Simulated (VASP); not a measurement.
# SnBiO2 (P4mm) in VASP: a series of runs, part 2 of 2

VASP 6.6.1. Earlier steps stand in the parts before.

## 4. Single point, PBE

This run uses another cell than the first one, of 21.48 Å³/atom.

The input, INCAR:

```
ALGO = Normal ; EDIFF = 1E-6
ENCUT = 600 ; GGA = PE
GGA_COMPAT = F ; ISIF = 2
ISMEAR = 0 ; LASPH = T
LCHARG = T ; LELF = T
LREAL = F ; LVHAR = T
LWAVE = F ; NBANDS = 28
NELM = 120 ; PREC = Accurate
SIGMA = 0.2
```

The input, KPOINTS:

```
k-points
0
Gamma
  5 5 4
```

The input, POSCAR:

```
SnBiO2
1.0
    3.6870300829      0.0000000000      0.0000000000
    0.0000000000      3.6870300829      0.0000000000
    0.0000000000      0.0000000000      6.3208928318
Sn Bi O
1 1 2
Direct
    0.0000000000      0.0000000000      0.8188525115
    0.0000000000      0.0000000000      0.3000386818
    0.0000000000      0.5000000000      0.6711675934
    0.5000000000      0.0000000000      0.6711675934
```

Potentials or basis: VASP PAW PBE potentials, release 64 (Sn_d, Bi_d, O).

On the command line:

```bash
> cat potpaw_PBE.64/Sn_d/POTCAR potpaw_PBE.64/Bi_d/POTCAR potpaw_PBE.64/O/POTCAR > POTCAR
> mpirun -np 1 vasp_std > vasp.out
```

OUTCAR:

```text
EDIFF = 1E-6
   ENCUT = 600
   GGA = PE
   ISIF = 2
   ISMEAR = 0
   LASPH = T
   LREAL = F
   NELM = 120
   PREC = Accurate

 ion  position               nearest neighbor table
   1  0.000  0.000  0.819-   3 2.07   4 2.07   3 2.07   4 2.07   2 3.04   2 3.28
   2  0.000  0.000  0.300-   1 3.04   1 3.28
   3  0.000  0.500  0.671-   1 2.07   1 2.07
   4  0.500  0.000  0.671-   1 2.07   1 2.07

  LATTYP: Found a simple tetragonal cell.
 ALAT       =     3.6870300829
 C/A-ratio  =     1.7143588985

  Lattice vectors:

 A1 = (   3.6870300829,   0.0000000000,   0.0000000000)
 A2 = (   0.0000000000,   3.6870300829,   0.0000000000)
 A3 = (   0.0000000000,   0.0000000000,   6.3208928318)

Analysis of symmetry for initial positions (statically):
=====================================================================
 Subroutine PRICEL returns:
 Original cell was already a primitive cell.

[... 161 lines left out ...]
  ext. energy  EPLUGINS =         0.00000000
  ---------------------------------------------------
  free energy    TOTEN  =       -19.42483292 eV

  energy without entropy =      -19.37780251  energy(sigma->0) =      -19.40131772

 E-fermi :   4.3529     XC(G=0):  -9.4727

 val. band max:        4.3134500981   @ k =   0.2000   0.0000   0.0000
 cond. band min:       4.4328787325   @ k =   0.4000   0.0000   0.0000
 fundamental gap:      0.1194286344
 Fermi energy:         4.3529445288

 k-point     1 :       0.0000    0.0000    0.0000
  band No.  band energies     occupation
      1     -18.4609      2.00000
      2     -18.4152      2.00000
      3     -18.3805      2.00000
      4     -18.3534      2.00000
      5     -18.3534      2.00000
      6     -16.4632      2.00000
[... 547 lines left out ...]
     27      13.2472      0.00000
     28      13.7193      0.00000

------------------------ aborting loop because EDIFF is reached ----------------------------------------

  FORCE on cell =-STRESS in cart. coord.  units (eV):
  Direction    XX          YY          ZZ          XY          YZ          ZX
  --------------------------------------------------------------------------------------
  -------------------------------------------------------------------------------------
  Total       -0.0603321     -0.0603321      0.2457045      0.0000000      0.0000000     -0.0000000
  in kB       -1.1249336     -1.1249336      4.5813330      0.0000000      0.0000000     -0.0000000
  external PRESSURE =       0.7771553 kB  Pullay stress =       0.0000000 kB

 VOLUME and BASIS-vectors are now :
 -----------------------------------------------------------------------------
  energy-cutoff  :      600.00
  volume of cell :       85.93
      direct lattice vectors                 reciprocal lattice vectors
     3.687030083  0.000000000  0.000000000     0.271221004  0.000000000  0.000000000
     0.000000000  3.687030083  0.000000000     0.000000000  0.271221004  0.000000000
     0.000000000  0.000000000  6.320892832     0.000000000  0.000000000  0.158205498

 POSITION                                       TOTAL-FORCE (eV/Angst)
 -----------------------------------------------------------------------------------
      0.00000      0.00000      5.17588         0.000000     -0.000000      0.155592
      0.00000      0.00000      1.89651         0.000000      0.000000     -0.024533
      0.00000      1.84352      4.24238         0.000000      0.000000     -0.065529
      1.84352      0.00000      4.24238         0.000000      0.000000     -0.065529
 -----------------------------------------------------------------------------------
    total drift:                                0.000000      0.000000     -0.000097

  FREE ENERGIE OF THE ION-ELECTRON SYSTEM (eV)
  ---------------------------------------------------
  free  energy   TOTEN  =       -19.4248329246 eV

  energy  without entropy=      -19.3778025139  energy(sigma->0) =      -19.40131772
```

stdout:

```text
POSCAR found type information on POSCAR SnBiO
 POSCAR found :  3 types and       4 ions
 scaLAPACK will be used
 LDA part: xc-table for (Slater+PW92), standard interpolation
 POSCAR, INCAR and KPOINTS ok, starting setup
 FFT: planning ... GRIDC
 FFT: planning ... GRID_SOFT
 FFT: planning ... GRID
 WAVECAR not read
 entering main loop
```

It took 65 s on 1 thread of Intel Xeon 8481C, shared host; peak memory 0.23 GiB.

What came out:

| Property | Result |
| --- | --- |
| Free energy | -19.4248 eV |
| Pressure | 0.1 GPa |
| Largest force | 0.156 eV/Å |
| Band gap on the k mesh | zero (an odd number of electrons rules out a gap without spin polarisation) |

Forces on the atoms (eV/Å):
```
Sn   0.000  0.000  0.156
Bi   0.000  0.000 -0.025
O    0.000  0.000 -0.066
O    0.000  0.000 -0.066
```

Stress tensor (GPa, compression positive):
```
-0.11  0.00  0.00
 0.00 -0.11  0.00
 0.00  0.00  0.46
```

Caveat: spin-orbit coupling is left out, which moves the levels of the heavy elements; an odd number of electrons without spin polarisation forces a metal; a magnetic or distorted state may lie lower.

## 5. Summary

```csv
cell,k mesh,smearing,gap on the mesh (eV),pressure (GPa),largest force (eV/Å)
"a = 3.926, b = 3.926, c = 4.770 Å, 4 atoms, atomic positions A",5 × 5 × 4,gaussian 0.2 eV,none,0.0,0.08
"a = 3.926, b = 3.926, c = 4.770 Å, 4 atoms, atomic positions A",4 × 4 × 4,gaussian 0.1 eV,none,0.0,0.15
"a = 3.687, b = 3.687, c = 6.321 Å, 4 atoms, atomic positions B",5 × 5 × 4,gaussian 0.2 eV,none,0.1,0.16
```

Alike in all rows: task single point; level PBE; potentials or basis VASP PAW PBE potentials, release 64 (Sn_d, Bi_d, O); no spin polarisation; cutoff (eV) 600.

Caveats: some runs use coarse meshes; spin-orbit coupling is left out, which moves the levels of the heavy elements; an odd number of electrons without spin polarisation forces a metal; a magnetic or distorted state may lie lower.

Total energies depend on the potentials used, so only differences within one code and one set of settings carry meaning.

The gap in the log of VASP goes by the Fermi energy; the results here count the filled bands.